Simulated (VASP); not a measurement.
Input of a VASP 6.6.1 run:

The input INCAR:

```
SYSTEM = Fe
PREC = Accurate
ENCUT = 520
EDIFF = 1E-6
ISMEAR = -1
SIGMA = 0.1
LREAL = .False.
LASPH = .True.
NELM = 80
ALGO = Normal
ISIF = 2
LWAVE = .False.
LCHARG = .False.
NBANDS = 10
```

KPOINTS

```
Automatic mesh
0
Gamma
  18 18 18
  0 0 0
```

File POSCAR:

```
Fe
1.0
    0.0000000000      1.6646835288      1.6646835288
    1.6646835288      0.0000000000      1.6646835288
    1.6646835288      1.6646835288      0.0000000000
Fe
1
Direct
    0.0000000000      0.0000000000      0.0000000000
```

Potentials or basis: VASP PAW LDA potentials, release 64 (Fe).

Launch:

```bash
$ cat potpaw_LDA.64/Fe/POTCAR > POTCAR
$ mpirun -np 1 vasp_std > vasp.out
```

Q: Predict the band gap on the k mesh.

A: Zero (band 4 reaches 9.40 eV, above the bottom of band 5 at 7.09 eV).

Q: What does it give for the pressure?

A: 15.1 GPa.

Caveat: the run has no spin polarisation. Spin polarisation is off, so any magnetic state and its effect on volume and gap are missing.

The LDA single point behind this needed 38 s (wall time) on one MPI rank of AMD EPYC 7R13. The host was shared, so the time is rough.
